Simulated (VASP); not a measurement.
# SrRe (Pm-3m) in VASP: single point with PBE

Aim: the single point of SrRe with PBE.

Program: VASP 6.6.1. These are calculated values, not measurements. Logs are shortened: lines on timing, memory, paths and dates and some standing lists are left out, and cuts for length are marked.

## (1) The cell of the first run

The structure is cubic, space group Pm-3m (No. 221). Conventional cell: a = 3.838 Å, b = 3.838 Å, c = 3.838 Å, α = 90.00°, β = 90.00°, γ = 90.00°. Within 4.4 Å of Sr (site symmetry m-3m) lie 8 Re at 3.32 Å and 6 Sr at 3.84 Å. Within 4.4 Å of Re (site symmetry m-3m) lie 8 Sr at 3.32 Å and 6 Re at 3.84 Å.

## (2) Single point, PBE

File INCAR:

```
  PREC = Accurate
  ENCUT = 500
  EDIFF = 1E-6
  ISMEAR = 0
  SIGMA = 0.05
  LREAL = False
  LASPH = True
  NELM = 300
  ALGO = All
  ISIF = 2
  LWAVE = False
  LCHARG = True
  GGA = PE
  LVHAR = True
  NBANDS = 16
  GGA_COMPAT = False
  ISEARCH = 1
  KPAR = 4
```

File KPOINTS:

```
regular mesh
0
Gamma
  10 10 10
```

File POSCAR:

```
SrRe
1.0
    3.8382562250      0.0000000000      0.0000000000
    0.0000000000      3.8382562250      0.0000000000
    0.0000000000      0.0000000000      3.8382562250
Sr Re
1 1
Direct
    0.0000000000      0.0000000000      0.0000000000
    0.5000000000      0.5000000000      0.5000000000
```

Potentials or basis: VASP PAW PBE potentials, release 64 (Sr_sv, Re).

On the command line:

```
> cat potpaw_PBE.64/Sr_sv/POTCAR potpaw_PBE.64/Re/POTCAR > POTCAR
> mpirun -np 4 vasp_std > vasp.out
```

OUTCAR:

```text
PREC = Accurate
   ENCUT = 500
   EDIFF = 1E-6
   ISMEAR = 0
   LREAL = False
   LASPH = True
   NELM = 300
   ISIF = 2
   GGA = PE

 ion  position               nearest neighbor table
   1  0.000  0.000  0.000-   2 3.32   2 3.32   2 3.32   2 3.32   2 3.32   2 3.32   2 3.32   2 3.32

   2  0.500  0.500  0.500-   1 3.32   1 3.32   1 3.32   1 3.32   1 3.32   1 3.32   1 3.32   1 3.32

  LATTYP: Found a simple cubic cell.
 ALAT       =     3.8382562250

  Lattice vectors:

 A1 = (   3.8382562250,   0.0000000000,   0.0000000000)
 A2 = (   0.0000000000,   3.8382562250,   0.0000000000)
 A3 = (   0.0000000000,   0.0000000000,   3.8382562250)

Analysis of symmetry for initial positions (statically):
=====================================================================
 Subroutine PRICEL returns:
 Original cell was already a primitive cell.

 Routine SETGRP: Setting up the symmetry group for a
 simple cubic supercell.

 Subroutine GETGRP returns: Found 48 space group operations
 (whereof 48 operations were pure point group operations)
 out of a pool of 48 trial point group operations.

The static configuration has the point symmetry O_h .

Analysis of symmetry for dynamics (positions and initial velocities):
=====================================================================
 Subroutine PRICEL returns:
 Original cell was already a primitive cell.

 Routine SETGRP: Setting up the symmetry group for a
 simple cubic supercell.

 Subroutine GETGRP returns: Found 48 space group operations
 (whereof 48 operations were pure point group operations)
 out of a pool of 48 trial point group operations.

The dynamic configuration has the point symmetry O_h .

 Subroutine INISYM returns: Found 48 space group operations
 (whereof 48 operations are pure point group operations),
 and found     1 'primitive' translations

----------------------------------------------------------------------------------------

                                     Primitive cell

  volume of cell :      56.5460

  direct lattice vectors                    reciprocal lattice vectors
     3.838256225  0.000000000  0.000000000     0.260534978  0.000000000  0.000000000
     0.000000000  3.838256225  0.000000000     0.000000000  0.260534978  0.000000000
     0.000000000  0.000000000  3.838256225     0.000000000  0.000000000  0.260534978

  length of vectors
     3.838256225  3.838256225  3.838256225     0.260534978  0.260534978  0.260534978

  position of ions in fractional coordinates (direct lattice)
     0.000000000  0.000000000  0.000000000
     0.500000000  0.500000000  0.500000000

  ion indices of the primitive-cell ions
   primitive index   ion index
                 1           1
                 2           2

----------------------------------------------------------------------------------------

 KPOINTS: regular mesh

Automatic generation of k-mesh.
 Grid dimensions read from file:
 generate k-points for:   10   10   10

 Generating k-lattice:

  Cartesian coordinates                     Fractional coordinates (reciprocal lattice)
     0.026053498  0.000000000  0.000000000     0.100000000  0.000000000  0.000000000
     0.000000000  0.026053498  0.000000000     0.000000000  0.100000000  0.000000000
     0.000000000  0.000000000  0.026053498     0.000000000  0.000000000  0.100000000

  Length of vectors
     0.026053498  0.026053498  0.026053498

  Shift w.r.t. Gamma in fractional coordinates (k-lattice)
     0.000000000  0.000000000  0.000000000

 Subroutine IBZKPT returns following result:
 ===========================================

 Found     56 irreducible k-points:

 Following reciprocal coordinates:
            Coordinates               Weight
  0.000000  0.000000  0.000000      1.000000
  0.100000  0.000000  0.000000      6.000000
  0.200000  0.000000  0.000000      6.000000
  0.300000  0.000000  0.000000      6.000000
  0.400000  0.000000  0.000000      6.000000
  0.500000  0.000000  0.000000      3.000000
[... 16 lines left out ...]
  0.200000  0.100000  0.100000     24.000000
  0.300000  0.100000  0.100000     24.000000
 [... further k-points ...]
   k-points           NKPTS =     56   k-points in BZ     NKDIM =     56   number of bands    NBANDS=     16
   number of dos      NEDOS =    301   number of ions     NIONS =      2
   total plane-waves  NPLWV =  21952
   dimension x,y,z NGX =    28 NGY =   28 NGZ =   28
   dimension x,y,z NGXF=    56 NGYF=   56 NGZF=   56
   ions per type =               1   1
   NGX,Y,Z   is equivalent  to a cutoff of  12.13, 12.13, 12.13 a.u.
   NGXF,Y,Z  is equivalent  to a cutoff of  24.26, 24.26, 24.26 a.u.
 SYSTEM =  unknown system
   PREC   = accura    normal or accurate (medium, high low for compatibility)
   ISTART =      0    job   : 0-new  1-cont  2-samecut
   ICHARG =      2    charge: 1-file 2-atom 10-const
   ISPIN  =      1    spin polarized calculation?
   LNONCOLLINEAR =      F non collinear calculations
   LSORBIT =      F    spin-orbit coupling
   LASPH  =      T    aspherical Exc in radial PAW
   ENCUT  =  500.0 eV  36.75 Ry    6.06 a.u.   7.00  7.00  7.00*2*pi/ulx,y,z
   NELM   =    300;   NELMIN=  2; NELMDL= -5     # of ELM steps
   EDIFF  = 0.1E-05   stopping-criterion for ELM
   LREAL  =      F    real-space projection
   EDIFFG = 0.1E-04   stopping-criterion for IOM
   NSW    =      0    number of steps for IOM
   IBRION =     -1    ionic relax: 0-MD 1-quasi-New 2-CG
   NFREE  =      0    steps in history (QN), initial steepest desc. (CG)
   ISIF   =      2    stress and relaxation
   ISYM   =      2    0-nonsym 1-usesym 2-fastsym
   POTIM  = 0.5000    time-step for ionic-motion
   TEBEG  =    0.0;   TEEND  =   0.0 temperature during run
   PSTRESS=    0.0 pullay stress
   NELECT =      17.0000    total number of electrons
   NUPDOWN=      -1.0000    fix difference up-down
   EMIN   =  10.00;   EMAX   =-10.00  energy-range for DOS
   EFERMI =   0.00;   METHOD = LEGACY
   ISMEAR =     0;   SIGMA  =   0.05  broadening in eV -4-tet -1-fermi 0-gaus
   EFERMI_NEDOS =   21; number of points for ismear=-14 and -15
   IALGO  =     58    algorithm
   IMIX   =      4    mixing-type and parameters
     AMIX     =   0.40;   BMIX     =  1.00
     AMIX_MAG =   1.60;   BMIX_MAG =  1.00
  volume/ion in A,a.u.               =      28.27       190.80
  Fermi-wavevector in a.u.,A,eV,Ry     =   1.096707  2.072475 16.364620  1.202766
  Thomas-Fermi vector in A             =   2.233054
   LORBIT       =      0    0 simple, 1 ext, 2 COOP (PROOUT), +10 PAW based schemes
   GGA     = PE    functional components
   LHFCALC =     F    Hartree Fock is set to
   AEXX    =    0.0000 exact exchange contribution
   IVDW    =     0    specifies the selected vdW correction
   LEPSILON=     F    determine dielectric tensor
   LRPA    =     F    only Hartree local field effects (RPA)
 non-spin polarized calculation
 Gauss-broadening in eV      SIGMA  =   0.05
  energy-cutoff  :      500.00
  volume of cell :       56.55
 maximum number of plane-waves:      1472
 NGX is ok and might be reduce to    28

 number of electron      17.0000001 magnetization

 Free energy of the ion-electron system (eV)
  ---------------------------------------------------
  ext. energy  EPLUGINS =         0.00000000
  ---------------------------------------------------
  free energy    TOTEN  =       -10.10476576 eV

  energy without entropy =      -10.09740702  energy(sigma->0) =      -10.10108639

 E-fermi :   2.6205     XC(G=0):  -9.9343

 val. band max:        2.6147673027   @ k =   0.5000   0.2000   0.1000
 cond. band min:       2.6231975943   @ k =   0.4000   0.2000   0.1000
 fundamental gap:      0.0084302916
 Fermi energy:         2.6204528013

 k-point     1 :       0.0000    0.0000    0.0000
  band No.  band energies     occupation
      1     -31.4680      2.00000
      2     -13.4204      2.00000
      3     -13.4204      2.00000
      4     -13.4204      2.00000
      5      -2.2234      2.00000
      6       0.9275      2.00000
[... 8 lines left out ...]
     15       9.5038      0.00000
     16      10.3913      0.00000

 k-point     2 :       0.1000    0.0000    0.0000
  band No.  band energies     occupation
      1     -31.4658      2.00000
      2     -13.4585      2.00000
      3     -13.4183      2.00000
      4     -13.4183      2.00000
      5      -2.0728      2.00000
      6       0.9794      2.00000
[... 8 lines left out ...]
     15       9.1019      0.00000
     16      10.2987      0.00000

 k-point     3 :       0.2000    0.0000    0.0000
  band No.  band energies     occupation
      1     -31.4601      2.00000
      2     -13.5563      2.00000
      3     -13.4128      2.00000
      4     -13.4128      2.00000
      5      -1.6411      2.00000
      6       1.1244      2.00000
[... 8 lines left out ...]
     15       8.8588      0.00000
     16      10.0854      0.00000

 k-point     4 :       0.3000    0.0000    0.0000
  band No.  band energies     occupation
      1     -31.4530      2.00000
      2     -13.6735      2.00000
      3     -13.4060      2.00000
      4     -13.4060      2.00000
      5      -0.9908      2.00000
      6       1.3270      2.00000
[... 8 lines left out ...]
     15       9.3805      0.00000
     16       9.8250      0.00000
[... 324 lines left out ...]
 k-point    22 :       0.1000    0.1000    0.1000
  band No.  band energies     occupation
      1     -31.4615      2.00000
      2     -13.4636      2.00000
      3     -13.4477      2.00000
      4     -13.4477      2.00000
      5      -1.7862      2.00000
      6       1.1346      2.00000
[... 8 lines left out ...]
     15       8.7525      0.00000
     16      11.2437      0.00000

 k-point    23 :       0.2000    0.1000    0.1000
  band No.  band energies     occupation
      1     -31.4560      2.00000
      2     -13.5491      2.00000
      3     -13.4477      2.00000
      4     -13.4419      2.00000
      5      -1.3833      2.00000
      6       1.2586      2.00000
[... 8 lines left out ...]
     15       9.0018      0.00000
     16      10.6830      0.00000

 k-point    24 :       0.3000    0.1000    0.1000
  band No.  band energies     occupation
      1     -31.4490      2.00000
      2     -13.6621      2.00000
      3     -13.4372      2.00000
      4     -13.4348      2.00000
      5      -0.7839      2.00000
      6       1.4292      2.00000
[... 8 lines left out ...]
     15       9.3504      0.00000
     16      10.3180      0.00000

 [... further k-points ...]
[... 5 lines left out ...]
  --------------------------------------------------------------------------------------
  -------------------------------------------------------------------------------------
  Total       -2.4478725     -2.4478725     -2.4478725     -0.0000000      0.0000000      0.0000000
  in kB      -69.3581467    -69.3581467    -69.3581467     -0.0000000      0.0000000      0.0000000
  external PRESSURE =     -69.3581467 kB  Pullay stress =       0.0000000 kB

 VOLUME and BASIS-vectors are now :
 -----------------------------------------------------------------------------
  energy-cutoff  :      500.00
  volume of cell :       56.55
      direct lattice vectors                 reciprocal lattice vectors
     3.838256225  0.000000000  0.000000000     0.260534978  0.000000000  0.000000000
     0.000000000  3.838256225  0.000000000     0.000000000  0.260534978  0.000000000
     0.000000000  0.000000000  3.838256225     0.000000000  0.000000000  0.260534978

 POSITION                                       TOTAL-FORCE (eV/Angst)
 -----------------------------------------------------------------------------------
      0.00000      0.00000      0.00000         0.000000      0.000000      0.000000
      1.91913      1.91913      1.91913         0.000000      0.000000      0.000000
 -----------------------------------------------------------------------------------
    total drift:                                0.000000      0.000000      0.000000

  FREE ENERGIE OF THE ION-ELECTRON SYSTEM (eV)
  ---------------------------------------------------
  free  energy   TOTEN  =       -10.1047657614 eV

  energy  without entropy=      -10.0974074369  energy(sigma->0) =      -10.10108660
```

Wall time 28 s (4 MPI ranks of Intel Xeon Platinum 8488C (Sapphire Rapids), shared host); peak memory 0.22 GiB.

Results:

| Property | Result |
| --- | --- |
| Free energy | -10.1048 eV |
| Pressure | -6.9 GPa |
| Band gap on the k mesh | zero (an odd number of electrons rules out a gap without spin polarisation) |

Levels at points of the mesh, in eV from the Fermi level:
```tsv
k point	band 6	band 7	band 8	band 9	band 10	band 11
(0.00, 0.00, 0.00)	-1.69	-1.69	0.27	0.27	0.27	4.46
(0.50, 0.00, 0.00)	-1.02	-0.99	0.01	0.01	0.53	1.25
(0.50, 0.50, 0.00)	-1.70	-0.55	-0.55	1.16	1.22	1.98
(0.50, 0.50, 0.50)	-0.64	-0.64	0.69	0.69	0.69	1.21
```

Caveat: the cell stands under tension; spin-orbit coupling is left out, which moves the levels of the heavy elements.
